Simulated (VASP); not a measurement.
# Cd2Se3 (Pn-3m) in VASP: single point with PBE

Aim: the single point of Cd2Se3 with PBE.

All numbers are computed with VASP 6.6.1; they aren't measurements. Logs are shortened: lines on timing, memory, paths and dates and some standing lists are left out, and cuts for length are marked.

**1. The cell of the first run**

It takes space group Pn-3m (No. 224, cubic). The conventional cell has a = 6.554 Å, b = 6.554 Å, c = 6.554 Å, α = 90.00°, β = 90.00°, γ = 90.00°. Cd (site symmetry -3m) has 6 Se at 2.84 Å within 3.7 Å. Se (site symmetry -42m) has 4 Cd at 2.84 Å and 4 Se at 3.28 Å within 3.7 Å.

The cell was generated, and may not be a known phase.

**2. Single point, PBE**

INCAR

```
  PREC = Accurate
  ENCUT = 500
  EDIFF = 1E-6
  ISMEAR = 0
  SIGMA = 0.2
  LREAL = F
  LASPH = T
  NELM = 120
  ALGO = Normal
  ISIF = 2
  LWAVE = F
  LCHARG = F
  GGA = PE
  NBANDS = 53
  GGA_COMPAT = F
```

KPOINTS

```
regular mesh
0
Gamma
  3 3 3
```

POSCAR

```
Cd2Se3
1.0
    6.5543250566      0.0000000000      0.0000000000
    0.0000000000      6.5543250566      0.0000000000
    0.0000000000      0.0000000000      6.5543250566
Cd Se
4 6
Direct
    0.2500000000      0.2500000000      0.2500000000
    0.2500000000      0.7500000000      0.7500000000
    0.7500000000      0.7500000000      0.2500000000
    0.7500000000      0.2500000000      0.7500000000
    0.0000000000      0.5000000000      0.5000000000
    0.0000000000      0.5000000000      0.0000000000
    0.5000000000      0.0000000000      0.5000000000
    0.0000000000      0.0000000000      0.5000000000
    0.5000000000      0.0000000000      0.0000000000
    0.5000000000      0.5000000000      0.0000000000
```

Potentials or basis: VASP PAW PBE potentials, release 64 (Cd, Se).

Command:

```bash
> cat potpaw_PBE.64/Cd/POTCAR potpaw_PBE.64/Se/POTCAR > POTCAR
> mpirun -np 1 vasp_std > vasp.out
```

OUTCAR:

```text
PREC = Accurate
   ENCUT = 500
   EDIFF = 1E-6
   ISMEAR = 0
   LREAL = F
   LASPH = T
   NELM = 120
   ISIF = 2
   GGA = PE

 ion  position               nearest neighbor table
   1  0.250  0.250  0.250-   5 2.84   6 2.84   7 2.84   8 2.84   9 2.84  10 2.84
   2  0.250  0.750  0.750-   5 2.84   6 2.84   7 2.84   8 2.84   9 2.84  10 2.84
   3  0.750  0.750  0.250-   5 2.84   6 2.84   7 2.84   8 2.84   9 2.84  10 2.84
   4  0.750  0.250  0.750-   5 2.84   6 2.84   7 2.84   8 2.84   9 2.84  10 2.84
   5  0.000  0.500  0.500-   1 2.84   2 2.84   3 2.84   4 2.84
   6  0.000  0.500  0.000-   1 2.84   2 2.84   3 2.84   4 2.84
   7  0.500  0.000  0.500-   1 2.84   2 2.84   3 2.84   4 2.84
   8  0.000  0.000  0.500-   1 2.84   2 2.84   3 2.84   4 2.84
   9  0.500  0.000  0.000-   1 2.84   2 2.84   3 2.84   4 2.84
  10  0.500  0.500  0.000-   1 2.84   2 2.84   3 2.84   4 2.84

  LATTYP: Found a simple cubic cell.
 ALAT       =     6.5543250566

  Lattice vectors:

 A1 = (   6.5543250566,   0.0000000000,   0.0000000000)
 A2 = (   0.0000000000,   6.5543250566,   0.0000000000)
 A3 = (   0.0000000000,   0.0000000000,   6.5543250566)

Analysis of symmetry for initial positions (statically):
=====================================================================
 Subroutine PRICEL returns:
 Original cell was already a primitive cell.

 Routine SETGRP: Setting up the symmetry group for a
 simple cubic supercell.

 Subroutine GETGRP returns: Found 48 space group operations
 (whereof 24 operations were pure point group operations)
 out of a pool of 48 trial point group operations.

The static configuration has the point symmetry T_d .
 The point group associated with its full space group is O_h .

Analysis of symmetry for dynamics (positions and initial velocities):
=====================================================================
 Subroutine PRICEL returns:
 Original cell was already a primitive cell.

 Routine SETGRP: Setting up the symmetry group for a
 simple cubic supercell.

 Subroutine GETGRP returns: Found 48 space group operations
 (whereof 24 operations were pure point group operations)
 out of a pool of 48 trial point group operations.

The dynamic configuration has the point symmetry T_d .
 The point group associated with its full space group is O_h .

 Subroutine INISYM returns: Found 48 space group operations
 (whereof 24 operations are pure point group operations),
 and found     1 'primitive' translations

----------------------------------------------------------------------------------------

                                     Primitive cell

  volume of cell :     281.5684

  direct lattice vectors                    reciprocal lattice vectors
     6.554325057  0.000000000  0.000000000     0.152571011  0.000000000  0.000000000
     0.000000000  6.554325057  0.000000000     0.000000000  0.152571011  0.000000000
     0.000000000  0.000000000  6.554325057     0.000000000  0.000000000  0.152571011

  length of vectors
     6.554325057  6.554325057  6.554325057     0.152571011  0.152571011  0.152571011

  position of ions in fractional coordinates (direct lattice)
     0.250000000  0.250000000  0.250000000
     0.250000000  0.750000000  0.750000000
     0.750000000  0.750000000  0.250000000
     0.750000000  0.250000000  0.750000000
     0.000000000  0.500000000  0.500000000
     0.000000000  0.500000000  0.000000000
     0.500000000  0.000000000  0.500000000
     0.000000000  0.000000000  0.500000000
     0.500000000  0.000000000  0.000000000
     0.500000000  0.500000000  0.000000000

  ion indices of the primitive-cell ions
   primitive index   ion index
                 1           1
                 2           2
                 3           3
                 4           4
                 5           5
                 6           6
                 7           7
                 8           8
                 9           9
                10          10

----------------------------------------------------------------------------------------

 KPOINTS: regular mesh

Automatic generation of k-mesh.
 Grid dimensions read from file:
 generate k-points for:    3    3    3

 Generating k-lattice:

  Cartesian coordinates                     Fractional coordinates (reciprocal lattice)
     0.050857004  0.000000000  0.000000000     0.333333333  0.000000000  0.000000000
     0.000000000  0.050857004  0.000000000     0.000000000  0.333333333  0.000000000
     0.000000000  0.000000000  0.050857004     0.000000000  0.000000000  0.333333333

  Length of vectors
     0.050857004  0.050857004  0.050857004

  Shift w.r.t. Gamma in fractional coordinates (k-lattice)
     0.000000000  0.000000000  0.000000000

 Subroutine IBZKPT returns following result:
 ===========================================

 Found      4 irreducible k-points:

 Following reciprocal coordinates:
            Coordinates               Weight
  0.000000  0.000000  0.000000      1.000000
  0.333333  0.000000  0.000000      6.000000
  0.333333  0.333333  0.000000     12.000000
  0.333333  0.333333  0.333333      8.000000
   k-points           NKPTS =      4   k-points in BZ     NKDIM =      4   number of bands    NBANDS=     53
   number of dos      NEDOS =    301   number of ions     NIONS =     10
   total plane-waves  NPLWV = 110592
   dimension x,y,z NGX =    48 NGY =   48 NGZ =   48
   dimension x,y,z NGXF=    96 NGYF=   96 NGZF=   96
   ions per type =               4   6
   NGX,Y,Z   is equivalent  to a cutoff of  12.17, 12.17, 12.17 a.u.
   NGXF,Y,Z  is equivalent  to a cutoff of  24.35, 24.35, 24.35 a.u.
 SYSTEM =  unknown system
   PREC   = accura    normal or accurate (medium, high low for compatibility)
   ISTART =      0    job   : 0-new  1-cont  2-samecut
   ICHARG =      2    charge: 1-file 2-atom 10-const
   ISPIN  =      1    spin polarized calculation?
   LNONCOLLINEAR =      F non collinear calculations
   LSORBIT =      F    spin-orbit coupling
   LASPH  =      T    aspherical Exc in radial PAW
   ENCUT  =  500.0 eV  36.75 Ry    6.06 a.u.  11.95 11.95 11.95*2*pi/ulx,y,z
   NELM   =    120;   NELMIN=  2; NELMDL= -5     # of ELM steps
   EDIFF  = 0.1E-05   stopping-criterion for ELM
   LREAL  =      F    real-space projection
   EDIFFG = 0.1E-04   stopping-criterion for IOM
   NSW    =      0    number of steps for IOM
   IBRION =     -1    ionic relax: 0-MD 1-quasi-New 2-CG
   NFREE  =      0    steps in history (QN), initial steepest desc. (CG)
   ISIF   =      2    stress and relaxation
   ISYM   =      2    0-nonsym 1-usesym 2-fastsym
   POTIM  = 0.5000    time-step for ionic-motion
   TEBEG  =    0.0;   TEEND  =   0.0 temperature during run
   PSTRESS=    0.0 pullay stress
   NELECT =      84.0000    total number of electrons
   NUPDOWN=      -1.0000    fix difference up-down
   EMIN   =  10.00;   EMAX   =-10.00  energy-range for DOS
   EFERMI =   0.00;   METHOD = LEGACY
   ISMEAR =     0;   SIGMA  =   0.20  broadening in eV -4-tet -1-fermi 0-gaus
   EFERMI_NEDOS =   21; number of points for ismear=-14 and -15
   IALGO  =     38    algorithm
   IMIX   =      4    mixing-type and parameters
     AMIX     =   0.40;   BMIX     =  1.00
     AMIX_MAG =   1.60;   BMIX_MAG =  1.00
  volume/ion in A,a.u.               =      28.16       190.01
  Fermi-wavevector in a.u.,A,eV,Ry     =   1.093889  2.067151 16.280640  1.196593
  Thomas-Fermi vector in A             =   2.230183
   LORBIT       =      0    0 simple, 1 ext, 2 COOP (PROOUT), +10 PAW based schemes
   GGA     = PE    functional components
   LHFCALC =     F    Hartree Fock is set to
   AEXX    =    0.0000 exact exchange contribution
   IVDW    =     0    specifies the selected vdW correction
   LEPSILON=     F    determine dielectric tensor
   LRPA    =     F    only Hartree local field effects (RPA)
 non-spin polarized calculation
 Gauss-broadening in eV      SIGMA  =   0.20
  energy-cutoff  :      500.00
  volume of cell :      281.57
 maximum number of plane-waves:      7181
 NGX is ok and might be reduce to    48
   NGX = 23   NGY = 23   NGZ = 23

 number of electron      83.9999986 magnetization

 Free energy of the ion-electron system (eV)
  ---------------------------------------------------
  ext. energy  EPLUGINS =         0.00000000
  ---------------------------------------------------
  free energy    TOTEN  =       -25.92380599 eV

  energy without entropy =      -25.91616706  energy(sigma->0) =      -25.91998652

 E-fermi :   1.5482     XC(G=0):  -8.8883

 val. band max:        1.2375397617   @ k =   0.3333   0.3333   0.3333
 cond. band min:       1.6824695786   @ k =   0.0000   0.0000   0.0000
 fundamental gap:      0.4449298168
 Fermi energy:         1.5481828504

 k-point     1 :       0.0000    0.0000    0.0000
  band No.  band energies     occupation
      1     -11.9148      2.00000
      2     -11.1288      2.00000
      3     -11.1288      2.00000
      4     -10.4754      2.00000
      5     -10.4754      2.00000
      6      -9.8073      2.00000
[... 45 lines left out ...]
     52       5.9695      0.00000
     53       7.7886      0.00000

 k-point     2 :       0.3333    0.0000    0.0000
  band No.  band energies     occupation
      1     -11.7273      2.00000
      2     -11.3300      2.00000
      3     -10.9789      2.00000
      4     -10.6531      2.00000
      5     -10.3661      2.00000
      6     -10.0556      2.00000
[... 45 lines left out ...]
     52       6.7948      0.00000
     53       6.7948      0.00000

 k-point     3 :       0.3333    0.3333    0.0000
  band No.  band energies     occupation
      1     -11.5597      2.00000
      2     -11.2881      2.00000
      3     -11.0033      2.00000
      4     -10.7327      2.00000
      5     -10.4304      2.00000
      6     -10.2485      2.00000
[... 45 lines left out ...]
     52       6.8162      0.00000
     53       7.0404      0.00000

 k-point     4 :       0.3333    0.3333    0.3333
  band No.  band energies     occupation
      1     -11.3984      2.00000
      2     -11.1145      2.00000
      3     -11.1145      2.00000
      4     -10.6587      2.00000
      5     -10.6587      2.00000
      6     -10.4471      2.00000
[... 45 lines left out ...]
     52       6.8271      0.00000
     53       7.8866      0.00000

------------------------ aborting loop because EDIFF is reached ----------------------------------------

  FORCE on cell =-STRESS in cart. coord.  units (eV):
  Direction    XX          YY          ZZ          XY          YZ          ZX
  --------------------------------------------------------------------------------------
  -------------------------------------------------------------------------------------
  Total       -0.0779788     -0.0779788     -0.0779788      0.0000000     -0.0000000      0.0000000
  in kB       -0.4437142     -0.4437142     -0.4437142      0.0000000     -0.0000000      0.0000000
  external PRESSURE =      -0.4437142 kB  Pullay stress =       0.0000000 kB

 VOLUME and BASIS-vectors are now :
 -----------------------------------------------------------------------------
  energy-cutoff  :      500.00
  volume of cell :      281.57
      direct lattice vectors                 reciprocal lattice vectors
     6.554325057  0.000000000  0.000000000     0.152571011  0.000000000  0.000000000
     0.000000000  6.554325057  0.000000000     0.000000000  0.152571011  0.000000000
     0.000000000  0.000000000  6.554325057     0.000000000  0.000000000  0.152571011

 POSITION                                       TOTAL-FORCE (eV/Angst)
 -----------------------------------------------------------------------------------
      1.63858      1.63858      1.63858         0.000000     -0.000000     -0.000000
      1.63858      4.91574      4.91574        -0.000000     -0.000000      0.000000
      4.91574      4.91574      1.63858        -0.000000      0.000000     -0.000000
      4.91574      1.63858      4.91574         0.000000      0.000000     -0.000000
      0.00000      3.27716      3.27716        -0.000000      0.000000      0.000000
      0.00000      3.27716      0.00000        -0.000000      0.000000      0.000000
      3.27716      0.00000      3.27716        -0.000000      0.000000      0.000000
      0.00000      0.00000      3.27716        -0.000000      0.000000      0.000000
      3.27716      0.00000      0.00000        -0.000000      0.000000     -0.000000
      3.27716      3.27716      0.00000        -0.000000      0.000000      0.000000
 -----------------------------------------------------------------------------------
    total drift:                                0.000000     -0.000000      0.000000

  FREE ENERGIE OF THE ION-ELECTRON SYSTEM (eV)
  ---------------------------------------------------
  free  energy   TOTEN  =       -25.9238059891 eV

  energy  without entropy=      -25.9161670568  energy(sigma->0) =      -25.91998652
```

Run time: 1.8 min. Hardware: 1 thread of Intel Xeon 8481C, shared host; peak memory 0.32 GiB.

Results:

```
Free energy            : -25.9238 eV
Pressure               : 0.0 GPa
Band gap on the k mesh : zero (bands 42 and 43 overlap by 1.23 eV)
```

Levels at points of the mesh, in eV from the Fermi level:
```
           k point  band 39  band 40  band 41  band 42  band 43  band 44
(0.00, 0.00, 0.00)     0.13     0.62     0.62     0.62     1.23     1.23
```

The gap in the log of VASP goes by the Fermi energy; the results here count the filled bands.